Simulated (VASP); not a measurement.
Set up this calculation in VASP 6.6.1, as the native input.

```
Task                   : single point
Functional             : PBE
Potentials or basis    : VASP PAW PBE potentials, release 64 (Si, Ge_d, O)
Cutoff                 : 600 eV
k mesh                 : 6 × 6 × 4
Occupations            : gaussian, width 0.01 eV
Spin                   : no spin polarisation
Dipole correction      : no
Further INCAR settings : ALGO = Normal; EDIFF = 1e-06; NBANDS = 49
```

The structure of Si3GeO8 lies in POSCAR:

```
Si3GeO8
1.0
    3.0246851315     -3.0506991816      0.0000000000
    3.0246851315      3.0506991816      0.0000000000
    0.0000000000      0.0000000000      5.4941403264
Si Ge O
3 1 8
Direct
    0.0000000000      0.0000000000      0.7457608244
    0.0000000000      0.0000000000      0.2542391756
    0.5000000000      0.5000000000      0.5000000000
    0.5000000000      0.5000000000      0.0000000000
    0.6975035813      0.6975035813      0.7379891384
    0.6975035813      0.6975035813      0.2620108616
    0.8154406165      0.1845593835      0.0000000000
    0.8072596045      0.1927403955      0.5000000000
    0.3024964187      0.3024964187      0.7379891384
    0.3024964187      0.3024964187      0.2620108616
    0.1845593835      0.8154406165      0.0000000000
    0.1927403955      0.8072596045      0.5000000000
```

These files were run (other wordings do the same):

INCAR

```
PREC     = Accurate       # precision mode
ENCUT    = 600            # plane-wave cutoff, eV
EDIFF    = 1E-6           # SCF threshold, eV
ISMEAR   = 0              # smearing method
SIGMA    = 0.01           # smearing width, eV
LREAL    = False          # projectors in reciprocal space
LASPH    = True           # aspherical terms in the spheres
NELM     = 120            # most SCF steps
ALGO     = Normal         # electronic algorithm
ISIF     = 2              # what is computed and relaxed
LWAVE    = False          # write WAVECAR
LCHARG   = False          # write CHGCAR
GGA      = PE             # functional
NBANDS   = 49             # bands
GGA_COMPAT= False
```

KPOINTS

```
regular mesh
0
Gamma
  6 6 4
```

Potentials or basis: VASP PAW PBE potentials, release 64 (Si, Ge_d, O).

Command:

```bash
$ cat potpaw_PBE.64/Si/POTCAR potpaw_PBE.64/Ge_d/POTCAR potpaw_PBE.64/O/POTCAR > POTCAR
$ mpirun -np 1 vasp_std > vasp.out
```

It gave:

* Pressure: -0.2 GPa
* Largest force: 0.021 eV/Å
* Band gap on the k mesh: 3.56 eV

Wall time 5.1 min on 1 thread of Oxide Virtual Turin-like Processor, with other jobs on the host, peak memory 0.3 GiB.
